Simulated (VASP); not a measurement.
# GaSb in VASP: single point with PBE+D3(BJ)

Aim: the single point of GaSb with PBE+D3(BJ).

Program: VASP 6.6.1. These are calculated values, not measurements. Logs are shortened: lines on timing, memory, paths and dates and some standing lists are left out, and cuts for length are marked.

## 1. The cell of the first run

The cell holds a slab with vacuum, 16 atoms: a = 8.668 Å, b = 6.129 Å, c = 25.431 Å, α = 90.00°, β = 90.00°, γ = 90.00°.

## 2. Single point, PBE+D3(BJ)

INCAR reads:

```
SYSTEM = GaSb
PREC = Accurate
ENCUT = 400
EDIFF = 1E-6
ISMEAR = 0
SIGMA = 0.1
LREAL = .FALSE.
LASPH = .TRUE.
NELM = 120
ALGO = Normal
ISIF = 2
LWAVE = .FALSE.
LCHARG = .FALSE.
LDIPOL = .TRUE.
IDIPOL = 3
DIPOL = 0.5 0.5 0.443
GGA = PE
IVDW = 12
NBANDS = 86
GGA_COMPAT = .FALSE.
NELMDL = -8
```

KPOINTS reads:

```
Automatic mesh
0
G
  2 3 1
  0 0 0
```

POSCAR reads:

```
GaSb
1.0
    8.6680824697      0.0000000000      0.0000000000
    0.0000000000      6.1292598942      0.0000000000
    0.0000000000      0.0000000000     25.4311618523
Ga Sb
8 8
Direct
    0.2500000000      0.5000000000      0.3145746957
    0.7500000000      0.5000000000      0.3145746957
    0.5000000000      0.0000000000      0.3997859270
    0.0000000000      0.0000000000      0.3997859270
    0.7500000000      0.5061681445      0.4896346640
    0.2500000000      0.5127906788      0.4913247361
    0.0031421350     -0.0526796763      0.5555181017
    0.4968578650     -0.0526796763      0.5555181017
    0.5000000000      0.2500000000      0.3145746957
    0.0000000000      0.2500000000      0.3145746957
    0.7500000000      0.7500000000      0.3997859270
    0.2500000000      0.7500000000      0.3997859270
    0.0010883765      0.2589320293      0.4846784476
    0.4989116235      0.2589320293      0.4846784476
    0.2500000000      0.7240185962      0.5841797005
    0.7500000000      0.7315608703      0.5791827878
```

Potentials or basis: VASP PAW PBE potentials, release 64 (Ga_d, Sb).

On the command line:

```sh
$ cat potpaw_PBE.64/Ga_d/POTCAR potpaw_PBE.64/Sb/POTCAR > POTCAR
$ mpirun -np 1 vasp_std > vasp.out
```

OUTCAR:

```text
SYSTEM = GaSb
   PREC = Accurate
   ENCUT = 400
   EDIFF = 1E-6
   ISMEAR = 0
   LREAL = .FALSE.
   LASPH = .TRUE.
   NELM = 120
   ISIF = 2
   GGA = PE
   IVDW = 12
   NELMDL = -8
 IVDW          = 12

 ion  position               nearest neighbor table
   1  0.250  0.500  0.315-  12 2.65  10 2.65   9 2.65
   2  0.750  0.500  0.315-  11 2.65  10 2.65   9 2.65
   3  0.500  0.000  0.400-   9 2.65  11 2.65  12 2.65  14 2.68
   4  0.000  0.000  0.400-  10 2.65  11 2.65  12 2.65  13 2.68
   5  0.750  0.506  0.490-  13 2.66  14 2.66  16 2.66  11 2.73
   6  0.250  0.513  0.491-  13 2.67  14 2.67  15 2.69  12 2.74
   7  0.003  0.947  0.556-  13 2.63  16 2.63  15 2.64
   8  0.497  0.947  0.556-  14 2.63  16 2.63  15 2.64
   9  0.500  0.250  0.315-   3 2.65   2 2.65   1 2.65
  10  0.000  0.250  0.315-   4 2.65   2 2.65   1 2.65
  11  0.750  0.750  0.400-   2 2.65   3 2.65   4 2.65   5 2.73
  12  0.250  0.750  0.400-   1 2.65   3 2.65   4 2.65   6 2.74
  13  0.001  0.259  0.485-   7 2.63   5 2.66   6 2.67   4 2.68
  14  0.499  0.259  0.485-   8 2.63   5 2.66   6 2.67   3 2.68
  15  0.250  0.724  0.584-   7 2.64   8 2.64   6 2.69
  16  0.750  0.732  0.579-   7 2.63   8 2.63   5 2.66

  LATTYP: Found a simple orthorhombic cell.
 ALAT       =     6.1292598942
 B/A-ratio  =     1.4142135624
 C/A-ratio  =     4.1491407268

  Lattice vectors:

 A1 = (   0.0000000000,  -6.1292598942,   0.0000000000)
 A2 = (   8.6680824697,   0.0000000000,   0.0000000000)
 A3 = (   0.0000000000,   0.0000000000,  25.4311618523)

Analysis of symmetry for initial positions (statically):
=====================================================================
 Subroutine PRICEL returns:
 Original cell was already a primitive cell.

 Routine SETGRP: Setting up the symmetry group for a
 simple orthorhombic supercell.

 Subroutine GETGRP returns: Found  2 space group operations
 (whereof  1 operations were pure point group operations)
 out of a pool of  8 trial point group operations.

The static configuration has the point symmetry C_1 .
 The point group associated with its full space group is C_1h.

Analysis of symmetry for dynamics (positions and initial velocities):
=====================================================================
 Subroutine PRICEL returns:
 Original cell was already a primitive cell.

 Routine SETGRP: Setting up the symmetry group for a
 simple orthorhombic supercell.

 Subroutine GETGRP returns: Found  2 space group operations
 (whereof  1 operations were pure point group operations)
 out of a pool of  8 trial point group operations.

The dynamic configuration has the point symmetry C_1 .
 The point group associated with its full space group is C_1h.

 Subroutine INISYM returns: Found  2 space group operations
 (whereof  1 operations are pure point group operations),
 and found     1 'primitive' translations

----------------------------------------------------------------------------------------

                                     Primitive cell

  volume of cell :    1351.1304

  direct lattice vectors                    reciprocal lattice vectors
     8.668082470  0.000000000  0.000000000     0.115365769  0.000000000  0.000000000
     0.000000000  6.129259894  0.000000000     0.000000000  0.163151835  0.000000000
     0.000000000  0.000000000 25.431161852     0.000000000  0.000000000  0.039321837

  length of vectors
     8.668082470  6.129259894 25.431161852     0.115365769  0.163151835  0.039321837

  position of ions in fractional coordinates (direct lattice)
     0.250000000  0.500000000  0.314574696
     0.750000000  0.500000000  0.314574696
     0.500000000  0.000000000  0.399785927
     0.000000000  0.000000000  0.399785927
     0.750000000  0.506168145  0.489634664
     0.250000000  0.512790679  0.491324736
[... 8 lines left out ...]
     0.250000000  0.724018596  0.584179701
     0.750000000  0.731560870  0.579182788

  ion indices of the primitive-cell ions
   primitive index   ion index
                 1           1
                 2           2
                 3           3
                 4           4
                 5           5
                 6           6
[... 8 lines left out ...]
                15          15
                16          16

----------------------------------------------------------------------------------------

 KPOINTS: Automatic mesh

Automatic generation of k-mesh.
 Grid dimensions read from file:
 generate k-points for:    2    3    1

 Generating k-lattice:

  Cartesian coordinates                     Fractional coordinates (reciprocal lattice)
     0.057682885  0.000000000  0.000000000     0.500000000  0.000000000  0.000000000
     0.000000000  0.054383945  0.000000000     0.000000000  0.333333333  0.000000000
     0.000000000  0.000000000  0.039321837     0.000000000  0.000000000  1.000000000

  Length of vectors
     0.057682885  0.054383945  0.039321837

  Shift w.r.t. Gamma in fractional coordinates (k-lattice)
     0.000000000  0.000000000  0.000000000

 Subroutine IBZKPT returns following result:
 ===========================================

 Found      4 irreducible k-points:

 Following reciprocal coordinates:
            Coordinates               Weight
  0.000000  0.000000  0.000000      1.000000
  0.500000  0.000000  0.000000      1.000000
  0.000000  0.333333  0.000000      2.000000
  0.500000  0.333333  0.000000      2.000000
   k-points           NKPTS =      4   k-points in BZ     NKDIM =      4   number of bands    NBANDS=     86
   number of dos      NEDOS =    301   number of ions     NIONS =     16
   total plane-waves  NPLWV = 403200
   dimension x,y,z NGX =    60 NGY =   40 NGZ =  168
   dimension x,y,z NGXF=   120 NGYF=   80 NGZF=  336
   ions per type =               8   8
   NGX,Y,Z   is equivalent  to a cutoff of  11.51, 10.85, 10.98 a.u.
   NGXF,Y,Z  is equivalent  to a cutoff of  23.01, 21.70, 21.96 a.u.
 SYSTEM =  GaSb
   PREC   = accura    normal or accurate (medium, high low for compatibility)
   ISTART =      0    job   : 0-new  1-cont  2-samecut
   ICHARG =      2    charge: 1-file 2-atom 10-const
   ISPIN  =      1    spin polarized calculation?
   LNONCOLLINEAR =      F non collinear calculations
   LSORBIT =      F    spin-orbit coupling
   LASPH  =      T    aspherical Exc in radial PAW
   ENCUT  =  400.0 eV  29.40 Ry    5.42 a.u.  14.14 10.00 41.47*2*pi/ulx,y,z
   NELM   =    120;   NELMIN=  2; NELMDL= -8     # of ELM steps
   EDIFF  = 0.1E-05   stopping-criterion for ELM
   LREAL  =      F    real-space projection
   EDIFFG = 0.1E-04   stopping-criterion for IOM
   NSW    =      0    number of steps for IOM
   IBRION =     -1    ionic relax: 0-MD 1-quasi-New 2-CG
   NFREE  =      0    steps in history (QN), initial steepest desc. (CG)
   ISIF   =      2    stress and relaxation
   ISYM   =      2    0-nonsym 1-usesym 2-fastsym
   POTIM  = 0.5000    time-step for ionic-motion
   TEBEG  =    0.0;   TEEND  =   0.0 temperature during run
   PSTRESS=    0.0 pullay stress
   NELECT =     144.0000    total number of electrons
   NUPDOWN=      -1.0000    fix difference up-down
   EMIN   =  10.00;   EMAX   =-10.00  energy-range for DOS
   EFERMI =   0.00;   METHOD = LEGACY
   ISMEAR =     0;   SIGMA  =   0.10  broadening in eV -4-tet -1-fermi 0-gaus
   EFERMI_NEDOS =   21; number of points for ismear=-14 and -15
   IALGO  =     38    algorithm
   IMIX   =      4    mixing-type and parameters
     AMIX     =   0.40;   BMIX     =  1.00
     AMIX_MAG =   1.60;   BMIX_MAG =  1.00
  volume/ion in A,a.u.               =      84.45       569.87
  Fermi-wavevector in a.u.,A,eV,Ry     =   0.776181  1.466770  8.196933  0.602458
  Thomas-Fermi vector in A             =   1.878605
   LORBIT       =      0    0 simple, 1 ext, 2 COOP (PROOUT), +10 PAW based schemes
   GGA     = PE    functional components
   LHFCALC =     F    Hartree Fock is set to
   AEXX    =    0.0000 exact exchange contribution
   IVDW    =    12    specifies the selected vdW correction
   LEPSILON=     F    determine dielectric tensor
   LRPA    =     F    only Hartree local field effects (RPA)
 non-spin polarized calculation
 Gauss-broadening in eV      SIGMA  =   0.10
  energy-cutoff  :      400.00
  volume of cell :     1351.13
 maximum number of plane-waves:     24606
 NGX is ok and might be reduce to    60

 dipolmoment           0.000000      0.000000      0.000002 electrons x Angstroem

 number of electron     144.0000083 magnetization

 dipolmoment           0.000000      0.000000     -0.035946 electrons x Angstroem

 Free energy of the ion-electron system (eV)
  ---------------------------------------------------
  ext. energy  EPLUGINS =         0.00000000
  ---------------------------------------------------
  free energy    TOTEN  =       -54.34228176 eV

  energy without entropy =      -54.33934805  energy(sigma->0) =      -54.34081490

 E-fermi :  -1.2268     XC(G=0):  -3.6908

 val. band max:       -1.3665708964   @ k =   0.0000   0.0000   0.0000
 cond. band min:      -1.0591372826   @ k =   0.0000   0.3333   0.0000
 fundamental gap:      0.3074336138
 Fermi energy:        -1.2268106093

 k-point     1 :       0.0000    0.0000    0.0000
  band No.  band energies     occupation
      1     -16.4697      2.00000
      2     -16.4626      2.00000
      3     -16.4224      2.00000
      4     -16.4188      2.00000
      5     -16.4167      2.00000
      6     -16.4117      2.00000
[... 76 lines left out ...]
     83       1.0357      0.00000
     84       1.0940      0.00000

 k-point     2 :       0.5000    0.0000    0.0000
  band No.  band energies     occupation
      1     -16.4660      2.00000
      2     -16.4659      2.00000
      3     -16.4219      2.00000
      4     -16.4179      2.00000
      5     -16.4179      2.00000
      6     -16.4112      2.00000
[... 76 lines left out ...]
     83       1.6613      0.00000
     84       1.6921      0.00000

 k-point     3 :       0.0000    0.3333    0.0000
  band No.  band energies     occupation
      1     -16.4710      2.00000
      2     -16.4615      2.00000
      3     -16.4225      2.00000
      4     -16.4190      2.00000
      5     -16.4162      2.00000
      6     -16.4117      2.00000
[... 76 lines left out ...]
     83       1.3737      0.00000
     84       1.6215      0.00000

 k-point     4 :       0.5000    0.3333    0.0000
  band No.  band energies     occupation
      1     -16.4663      2.00000
      2     -16.4661      2.00000
      3     -16.4220      2.00000
      4     -16.4177      2.00000
      5     -16.4177      2.00000
      6     -16.4113      2.00000
[... 76 lines left out ...]
     83       1.9908      0.00000
     84       1.9956      0.00000
 [bands above 84 left out]

------------------------ aborting loop because EDIFF is reached ----------------------------------------

 vacuum level on the upper side and lower side of the slab       (xc-potential included)        -0.161        -0.042

 Edisp (eV)   -3.76440

 E8    (eV) :    -1.8257

  FORCE on cell =-STRESS in cart. coord.  units (eV):
  Direction    XX          YY          ZZ          XY          YZ          ZX
  --------------------------------------------------------------------------------------
  -------------------------------------------------------------------------------------
  Total       0.20396    -2.78951     0.83747     0.00000     2.20506     0.00000
  in kB       0.24186    -3.30782     0.99307     0.00000     2.61477     0.00000
  external pressure =       -0.69 kB  Pullay stress =        0.00 kB

 VOLUME and BASIS-vectors are now :
 -----------------------------------------------------------------------------
  energy-cutoff  :      400.00
  volume of cell :     1351.13
      direct lattice vectors                 reciprocal lattice vectors
     8.668082470  0.000000000  0.000000000     0.115365769  0.000000000  0.000000000
     0.000000000  6.129259894  0.000000000     0.000000000  0.163151835  0.000000000
     0.000000000  0.000000000 25.431161852     0.000000000  0.000000000  0.039321837

 POSITION                                       TOTAL-FORCE (eV/Angst)
 -----------------------------------------------------------------------------------
      2.16702      3.06463      8.00000         0.000000     -0.633003      0.936761
      6.50106      3.06463      8.00000         0.000000     -0.609199      0.933625
      4.33404      0.00000     10.16702        -0.022742      0.262997      0.292048
      0.00000      0.00000     10.16702         0.022742      0.262997      0.292048
      6.50106      3.10244     12.45198         0.000000      0.003361     -0.009510
      2.16702      3.14303     12.49496         0.000000     -0.017562     -0.048608
[... 8 lines left out ...]
      2.16702      4.43770     14.85637         0.000000      0.001176      0.017226
      6.50106      4.48393     14.72929         0.000000     -0.147433      0.254416
 -----------------------------------------------------------------------------------
    total drift:                                0.000000      0.001317     -0.000752

  FREE ENERGIE OF THE ION-ELECTRON SYSTEM (eV)
  ---------------------------------------------------
  free  energy   TOTEN  =       -58.1066835986 eV

  energy  without entropy=      -58.1037498933  energy(sigma->0) =      -58.10521675

 vacuum level on the upper side and lower side of the slab         2.986         3.108
```

Wall time 18 min (1 thread of Oxide Virtual Turin-like, shared host); peak memory 0.84 GiB.

What came out:

- Free energy: -58.1067 eV
- Largest force: 1.145 eV/Å
- Band gap on the k mesh: 0.31 eV
- Dispersion energy per atom: -0.235 eV

Forces on the atoms (eV/Å):
```
Ga   0.000 -0.633  0.937
Ga   0.000 -0.609  0.934
Ga  -0.023  0.263  0.292
Ga   0.023  0.263  0.292
Ga   0.000  0.003 -0.010
Ga   0.000 -0.018 -0.049
Ga  -0.003  0.013 -0.097
Ga   0.003  0.013 -0.097
Sb   0.007  0.021 -1.145
Sb  -0.007  0.021 -1.145
Sb   0.000  0.359 -0.157
Sb   0.000  0.354 -0.065
Sb   0.050  0.047  0.018
Sb  -0.050  0.047  0.018
Sb   0.000  0.001  0.017
Sb   0.000 -0.147  0.254
```

Levels at points of the mesh, in eV from the valence-band top:
| k point | band 68 | band 69 | band 70 | band 71 | band 72 | band 73 | band 74 | band 75 | band 76 | band 77 |
| --- | --- | --- | --- | --- | --- | --- | --- | --- | --- | --- |
| (0.00, 0.00, 0.00) | -1.07 | -0.50 | -0.46 | -0.39 | 0.00 | 0.35 | 0.51 | 0.89 | 1.28 | 1.42 |
| (0.50, 0.00, 0.00) | -1.50 | -1.00 | -0.87 | -0.36 | -0.35 | 0.47 | 0.49 | 1.43 | 1.49 | 1.94 |

Caveat: semilocal functionals underestimate gaps, and a narrow one can read as zero; spin-orbit coupling is left out, which moves the levels of the heavy elements.
